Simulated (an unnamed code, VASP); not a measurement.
# Zr in VASP and in the unnamed code

Contents of INCAR:

```
PREC = Accurate ; ENCUT = 520
EDIFF = 1E-6 ; ISMEAR = -1
SIGMA = 0.05 ; LREAL = F
LASPH = T ; NELM = 150
ALGO = Normal ; ISIF = 2
LWAVE = F ; LCHARG = T
ISPIN = 2 ; MAGMOM = 1 1
LORBIT = 11 ; LMAXMIX = 4
GGA = RP ; LELF = T
LVHAR = T ; NBANDS = 23
```

KPOINTS

```
regular mesh
0
Gamma
  18 18 10
```

File POSCAR:

```
Zr
1.0
    3.3458640551      0.0000000000      0.0000000000
   -1.6729320275      2.8976032693      0.0000000000
    0.0000000000      0.0000000000      5.3352530095
Zr
2
Direct
    0.3333333333      0.6666666667      0.2500000000
    0.6666666667      0.3333333333      0.7500000000
```

Input for the unnamed code:

```yaml
crystal:
  lattice:
    - [3.3458640551, 0.0, 0.0]
    - [-1.6729320275, 2.8976032693, 0.0]
    - [0.0, 0.0, 5.3352530095]
  atoms:
    - { symbol: Zr, position: [0.3333333333, 0.6666666667, 0.25], spin: 1.0 }
    - { symbol: Zr, position: [0.6666666667, 0.3333333333, 0.75], spin: 1.0 }
hamiltonian:
  xc: rpbe
  pseudopotentials:
    kind: paw
    paw:
      Zr: "pseudopotentials/Zr.paw"
basis:
  ecutwfc: 420
  fft_grid_basis: typed
kpoints:
  mp_grid: { grid: [18, 18, 10], shift: [0, 0, 0] }
magnetization:
  spin_polarized: true
scf:
  occupations: { method: fermi_dirac, width: 0.05 }
output:
  stress: true
```

Alike in both runs: task single point; functional RPBE; k mesh 18 × 18 × 10; occupations fermi-dirac, width 0.05 eV; collinear spin.

|  | VASP | unnamed code |
| --- | --- | --- |
| version | VASP 6.6.1 | unnamed code |
| potentials or method | VASP PAW PBE potentials, release 64 (Zr_sv) | plane waves (420 eV) with PAW, scalar-relativistic |
| plane-wave cutoff (eV) | 520 | 420 |
| valence electrons in the cell | 24 | 24 |

```tsv
	VASP	unnamed code	unnamed code less VASP
pressure (GPa)	-6.0	-6.0	+0.02
traceless stress, the component that is largest in VASP (GPa)	-0.13	-0.13	0.000
net moment per atom (μB)	0.00	0.00	0.000
```

VASP's potentials were made for PBE, not for RPBE. With one functional, cell and mesh, what is left measures potentials, basis and numerics. The unnamed code's warnings: seeded moment not kept.
